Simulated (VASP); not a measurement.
# GaP (R3m) in VASP: single point with HSE06

Aim: the single point of GaP with HSE06.

Everything below comes from runs of VASP 6.6.1. Logs are shortened: lines on timing, memory, paths and dates and some standing lists are left out, and cuts for length are marked.

### 1 The cell of the first run

Symmetry: R3m, No. 160, trigonal system. Conventional cell: a = 3.854 Å, b = 3.854 Å, c = 9.299 Å, α = 90.00°, β = 90.00°, γ = 120.00°. Ga (site symmetry 3m) has 4 P at 2.34 to 2.35 Å within 3.1 Å. Within 3.1 Å of P (site symmetry 3m) lie 4 Ga at 2.34 to 2.35 Å.

### 2 Single point, HSE06 (strain along [111] -1.5%)

Input file POSCAR:

```
GaP
1.0
   -0.0272539929      2.6981453017      2.6981453017
    2.6981453017     -0.0272539929      2.6981453017
    2.6981453017      2.6981453017     -0.0272539929
Ga P
1 1
Direct
   -0.0007174785     -0.0007174785     -0.0007174785
    0.2507174785      0.2507174785      0.2507174785
```

Input file INCAR.step1:

```
PREC = Accurate ; ENCUT = 520
EDIFF = 1E-5 ; ISMEAR = 0
SIGMA = 0.01 ; LREAL = False
LASPH = True ; NELM = 100
ALGO = Normal ; ISIF = 2
LWAVE = True ; LCHARG = False
NBANDS = 16 ; GGA = PE
```

Input file INCAR.step2:

```
PREC = Accurate ; ENCUT = 520
EDIFF = 1E-6 ; ISMEAR = 0
SIGMA = 0.01 ; LREAL = False
LASPH = True ; NELM = 100
ALGO = Normal ; ISIF = 2
LWAVE = False ; LCHARG = False
GGA = PE ; LHFCALC = True
HFSCREEN = 0.2079 ; PRECFOCK = Normal
NBANDS = 16 ; ISTART = 1
```

Input file KPOINTS:

```
regular mesh
0
Gamma
  6 6 6
```

Potentials or basis: VASP PAW PBE potentials, release 64 (Ga_d, P).

Run with:

```sh
$ cat potpaw_PBE.64/Ga_d/POTCAR potpaw_PBE.64/P/POTCAR > POTCAR
$ cp INCAR.step1 INCAR
$ mpirun -np 1 vasp_std > vasp.out
$ cp INCAR.step2 INCAR
$ mpirun -np 1 vasp_std > vasp.out
```

OUTCAR:

```text
PREC = Accurate
   ENCUT = 520
   EDIFF = 1E-6
   ISMEAR = 0
   LREAL = False
   LASPH = True
   NELM = 100
   ISIF = 2
   GGA = PE
   LHFCALC = True
   HFSCREEN = 0.2079
   PRECFOCK = Normal
   ISTART = 1

 ion  position               nearest neighbor table
   1  0.999  0.999  0.999-   2 2.34   2 2.35   2 2.35   2 2.35
   2  0.251  0.251  0.251-   1 2.34   1 2.35   1 2.35   1 2.35

  LATTYP: Found a trigonal (rhomboedric) cell.
 ALAT       =     3.8158510084
 COS(alpha) =     0.4898739989

  Lattice vectors:

 A1 = (  -0.0272539929,   2.6981453017,   2.6981453017)
 A2 = (   2.6981453017,  -0.0272539929,   2.6981453017)
 A3 = (   2.6981453017,   2.6981453017,  -0.0272539929)

Analysis of symmetry for initial positions (statically):
=====================================================================
 Subroutine PRICEL returns:
 Original cell was already a primitive cell.

 Routine SETGRP: Setting up the symmetry group for a
 trigonal (rhombohedral) supercell.

 Subroutine GETGRP returns: Found  6 space group operations
 (whereof  6 operations were pure point group operations)
 out of a pool of 12 trial point group operations.

The static configuration has the point symmetry C_3v.

Analysis of symmetry for dynamics (positions and initial velocities):
=====================================================================
 Subroutine PRICEL returns:
 Original cell was already a primitive cell.

 Routine SETGRP: Setting up the symmetry group for a
 trigonal (rhombohedral) supercell.

 Subroutine GETGRP returns: Found  6 space group operations
 (whereof  6 operations were pure point group operations)
 out of a pool of 12 trial point group operations.

The dynamic configuration has the point symmetry C_3v.

 Subroutine INISYM returns: Found  6 space group operations
 (whereof  6 operations are pure point group operations),
 and found     1 'primitive' translations

----------------------------------------------------------------------------------------

                                     Primitive cell

  volume of cell :      39.8801

  direct lattice vectors                    reciprocal lattice vectors
    -0.027253993  2.698145302  2.698145302    -0.182528090  0.184390622  0.184390622
     2.698145302 -0.027253993  2.698145302     0.184390622 -0.182528090  0.184390622
     2.698145302  2.698145302 -0.027253993     0.184390622  0.184390622 -0.182528090

  length of vectors
     3.815851008  3.815851008  3.815851008     0.318302225  0.318302225  0.318302225

  position of ions in fractional coordinates (direct lattice)
     0.999282521  0.999282521  0.999282521
     0.250717479  0.250717479  0.250717479

  ion indices of the primitive-cell ions
   primitive index   ion index
                 1           1
                 2           2

----------------------------------------------------------------------------------------

 KPOINTS: regular mesh

Automatic generation of k-mesh.
 Grid dimensions read from file:
 generate k-points for:    6    6    6

 Generating k-lattice:

  Cartesian coordinates                     Fractional coordinates (reciprocal lattice)
    -0.030421348  0.030731770  0.030731770     0.166666667  0.000000000 -0.000000000
     0.030731770 -0.030421348  0.030731770     0.000000000  0.166666667 -0.000000000
     0.030731770  0.030731770 -0.030421348     0.000000000  0.000000000  0.166666667

  Length of vectors
     0.053050371  0.053050371  0.053050371

  Shift w.r.t. Gamma in fractional coordinates (k-lattice)
     0.000000000  0.000000000  0.000000000

 Subroutine IBZKPT returns following result:
 ===========================================

 Found     32 irreducible k-points:

 Following reciprocal coordinates:
            Coordinates               Weight
  0.000000  0.000000  0.000000      1.000000
  0.166667  0.000000  0.000000      6.000000
  0.333333  0.000000  0.000000      6.000000
  0.500000 -0.000000 -0.000000      3.000000
  0.166667  0.166667  0.000000      6.000000
  0.333333  0.166667  0.000000     12.000000
[... 16 lines left out ...]
  0.500000  0.500000  0.166667      6.000000
 -0.333333  0.500000  0.166667     12.000000
 [... further k-points ...]
   k-points           NKPTS =     32   k-points in BZ     NKDIM =    216   number of bands    NBANDS=     16
   number of dos      NEDOS =    301   number of ions     NIONS =      2
   total plane-waves  NPLWV =  21952
   dimension x,y,z NGX =    28 NGY =   28 NGZ =   28
   dimension x,y,z NGXF=    56 NGYF=   56 NGZF=   56
   ions per type =               1   1
   NGX,Y,Z   is equivalent  to a cutoff of  12.20, 12.20, 12.20 a.u.
   NGXF,Y,Z  is equivalent  to a cutoff of  24.40, 24.40, 24.40 a.u.
 SYSTEM =  unknown system
   PREC   = accura    normal or accurate (medium, high low for compatibility)
   ISTART =      1    job   : 0-new  1-cont  2-samecut
   ICHARG =      0    charge: 1-file 2-atom 10-const
   ISPIN  =      1    spin polarized calculation?
   LNONCOLLINEAR =      F non collinear calculations
   LSORBIT =      F    spin-orbit coupling
   LASPH  =      T    aspherical Exc in radial PAW
   ENCUT  =  520.0 eV  38.22 Ry    6.18 a.u.   7.09  7.09  7.09*2*pi/ulx,y,z
   NELM   =    100;   NELMIN=  2; NELMDL=  0     # of ELM steps
   EDIFF  = 0.1E-05   stopping-criterion for ELM
   LREAL  =      F    real-space projection
   EDIFFG = 0.1E-04   stopping-criterion for IOM
   NSW    =      0    number of steps for IOM
   IBRION =     -1    ionic relax: 0-MD 1-quasi-New 2-CG
   NFREE  =      0    steps in history (QN), initial steepest desc. (CG)
   ISIF   =      2    stress and relaxation
   ISYM   =      3    0-nonsym 1-usesym 2-fastsym
   POTIM  = 0.5000    time-step for ionic-motion
   TEBEG  =    0.0;   TEEND  =   0.0 temperature during run
   PSTRESS=    0.0 pullay stress
   NELECT =      18.0000    total number of electrons
   NUPDOWN=      -1.0000    fix difference up-down
   EMIN   =  10.00;   EMAX   =-10.00  energy-range for DOS
   EFERMI =   0.00;   METHOD = LEGACY
   ISMEAR =     0;   SIGMA  =   0.01  broadening in eV -4-tet -1-fermi 0-gaus
   EFERMI_NEDOS =   21; number of points for ismear=-14 and -15
   IALGO  =     38    algorithm
   IMIX   =      1    mixing-type and parameters
     AMIX     =   0.40;   BMIX     =  1.00
     AMIX_MAG =   1.60;   BMIX_MAG =  1.00
  volume/ion in A,a.u.               =      19.94       134.56
  Fermi-wavevector in a.u.,A,eV,Ry     =   1.255780  2.373079 21.456151  1.576983
  Thomas-Fermi vector in A             =   2.389520
   LORBIT       =      0    0 simple, 1 ext, 2 COOP (PROOUT), +10 PAW based schemes
   GGA     = PE    functional components
   LHFCALC =     T    Hartree Fock is set to
   PRECFOCK=normal    Normal, Fast or Accurate (Low or Medium for compatibility)
   ENCUT4O =  -1.0   cutoff for four orbital integrals eV
   NKREDX  =     1    reduce k-point grid by
   NKREDY  =     1    reduce k-point grid by
   NKREDZ  =     1    reduce k-point grid by
   AEXX    =    0.2500 exact exchange contribution
   HFSCREEN=    0.2079 screening length (either q_TF or 0.3 A-1)
   HFSCREENC=   0.2079 screening length for correlation (either q_TF or 0.3 A-1)
   ENCUTFOCK=  -1.0 apply spherical cutoff to Coloumb kernel
   IVDW    =     0    specifies the selected vdW correction
   LEPSILON=     F    determine dielectric tensor
   LRPA    =     F    only Hartree local field effects (RPA)
 non-spin polarized calculation
 Gauss-broadening in eV      SIGMA  =   0.01
  energy-cutoff  :      520.00
  volume of cell :       39.88
 maximum number of plane-waves:      1089
  NGX = 24; NGY = 24; NGZ = 24

 number of electron      18.0000010 magnetization

 Free energy of the ion-electron system (eV)
  ---------------------------------------------------
  ext. energy  EPLUGINS =         0.00000000
  ---------------------------------------------------
  free energy    TOTEN  =       -10.77261451 eV

  energy without entropy =      -10.77261451  energy(sigma->0) =      -10.77261451

 E-fermi :   4.5007     XC(G=0):  -8.2096

 val. band max:        4.4481309171   @ k =   0.0000   0.0000   0.0000
 cond. band min:       6.6049839238   @ k =   0.5000   0.5000  -0.0000
 fundamental gap:      2.1568530066
 Fermi energy:         4.5007186382

 k-point     1 :       0.0000    0.0000    0.0000
  band No.  band energies     occupation
      1     -12.7061      2.00000
      2     -12.7048      2.00000
      3     -12.7048      2.00000
      4     -12.5998      2.00000
      5     -12.5998      2.00000
      6      -9.5327      2.00000
[... 8 lines left out ...]
     15      15.2985      0.00000
     16      15.2985      0.00000

 k-point     2 :       0.1667    0.0000    0.0000
  band No.  band energies     occupation
      1     -12.7206      2.00000
      2     -12.6984      2.00000
      3     -12.6974      2.00000
      4     -12.6000      2.00000
      5     -12.5996      2.00000
      6      -9.1472      2.00000
[... 8 lines left out ...]
     15      14.4459      0.00000
     16      15.5902      0.00000

 k-point     3 :       0.3333    0.0000    0.0000
  band No.  band energies     occupation
      1     -12.7504      2.00000
      2     -12.6860      2.00000
      3     -12.6851      2.00000
      4     -12.5978      2.00000
      5     -12.5964      2.00000
      6      -8.1129      2.00000
[... 8 lines left out ...]
     15      15.1447      0.00000
     16      15.3337      0.00000

 k-point     4 :       0.5000   -0.0000   -0.0000
  band No.  band energies     occupation
      1     -12.7647      2.00000
      2     -12.6814      2.00000
      3     -12.6804      2.00000
      4     -12.5951      2.00000
      5     -12.5932      2.00000
      6      -7.2780      2.00000
[... 8 lines left out ...]
     15      17.2623      0.00000
     16      17.5188      0.00000
[... 324 lines left out ...]
 k-point    22 :      -0.1667    0.3333    0.1667
  band No.  band energies     occupation
      1     -12.7724      2.00000
      2     -12.6721      2.00000
      3     -12.6612      2.00000
      4     -12.6132      2.00000
      5     -12.5904      2.00000
      6      -7.2575      2.00000
[... 8 lines left out ...]
     15      17.5000      0.00000
     16      19.0575      0.00000

 k-point    23 :       0.5000    0.5000    0.1667
  band No.  band energies     occupation
      1     -12.7909      2.00000
      2     -12.6568      2.00000
      3     -12.6496      2.00000
      4     -12.6232      2.00000
      5     -12.5844      2.00000
      6      -6.6049      2.00000
[... 8 lines left out ...]
     15      17.7867      0.00000
     16      19.2906      0.00000

 k-point    24 :      -0.3333    0.5000    0.1667
  band No.  band energies     occupation
      1     -12.7889      2.00000
      2     -12.6613      2.00000
      3     -12.6456      2.00000
      4     -12.6205      2.00000
      5     -12.5877      2.00000
      6      -6.1815      2.00000
[... 8 lines left out ...]
     15      17.7273      0.00000
     16      19.5311      0.00000

 [... further k-points ...]

------------------------ aborting loop because EDIFF is reached ----------------------------------------

  FORCE on cell =-STRESS in cart. coord.  units (eV):
  Direction    XX          YY          ZZ          XY          YZ          ZX
  --------------------------------------------------------------------------------------
  -------------------------------------------------------------------------------------
  Total        0.4868148      0.4868148      0.4868148      0.1849773      0.1849773      0.1849773
  in kB       19.5576957     19.5576957     19.5576957      7.4314300      7.4314300      7.4314300
  external PRESSURE =      19.5576957 kB  Pullay stress =       0.0000000 kB

 VOLUME and BASIS-vectors are now :
 -----------------------------------------------------------------------------
  energy-cutoff  :      520.00
  volume of cell :       39.88
      direct lattice vectors                 reciprocal lattice vectors
    -0.027253993  2.698145302  2.698145302    -0.182528090  0.184390622  0.184390622
     2.698145302 -0.027253993  2.698145302     0.184390622 -0.182528090  0.184390622
     2.698145302  2.698145302 -0.027253993     0.184390622  0.184390622 -0.182528090

 POSITION                                       TOTAL-FORCE (eV/Angst)
 -----------------------------------------------------------------------------------
      5.36518      5.36518      5.36518        -0.001488     -0.001488     -0.001488
      1.34611      1.34611      1.34611         0.001488      0.001488      0.001488
 -----------------------------------------------------------------------------------
    total drift:                                0.000126      0.000126      0.000159

  FREE ENERGIE OF THE ION-ELECTRON SYSTEM (eV)
  ---------------------------------------------------
  free  energy   TOTEN  =       -10.7726145094 eV

  energy  without entropy=      -10.7726145094  energy(sigma->0) =      -10.77261451
```

Run time: 55 min. Hardware: 1 thread of Intel Xeon Platinum 8559C (Emerald Rapids), shared host; peak memory 0.3 GiB.

Results:

```
Free energy            : -10.7726 eV
Pressure               : 2.0 GPa
Band gap on the k mesh : 2.16 eV (least direct gap 2.84 eV)
```

Forces on the atoms (eV/Å):
```
Ga  -0.001 -0.001 -0.001
P    0.001  0.001  0.001
```

Caveat: the cell differs from its parent crystal (strain along [111] -1.5%); the PAW data sets were made with another functional, which shifts forces and pressure a little. A k mesh can miss the band edges.
